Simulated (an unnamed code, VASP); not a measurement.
# Pb in VASP and in the unnamed code

```xyz
1
Lattice="-1.9178 1.9178 2.1095 1.9178 -1.9178 2.1095 1.9178 1.9178 -2.1095" Properties=species:S:1:pos:R:3 pbc="T T T"
Pb    0.0000    0.0000    0.0000
```

Alike in both runs: task single point; functional PBEsol; k mesh 18 × 18 × 18; occupations gaussian, width 0.15 eV; no spin polarisation.

|  | VASP | unnamed code |
| --- | --- | --- |
| version | VASP 6.6.1 | unnamed code |
| potentials or method | VASP PAW PBE potentials, release 64 (Pb_d) | scalar-relativistic, plane waves, PAW |
| plane-wave cutoff (eV) | 520 | 420 |
| valence electrons in the cell | 14 | 14 |

The unnamed code gave:

| Quantity | Value |
| --- | --- |
| gap on the k mesh at the Fermi level (eV) | none |
| pressure (GPa) | -1.5 |
| traceless stress, the component that is largest in VASP (GPa) | 0.88 |

Task: Which values does VASP return?

Result: gap on the k mesh at the Fermi level (eV): none; pressure (GPa): -1.5; traceless stress, the component that is largest in VASP (GPa): 0.89.

VASP's potentials were made for PBE, not for PBEsol. A gap of «none» marks a metal or a gap that the smearing closes.

Neither program's run includes spin-orbit coupling.
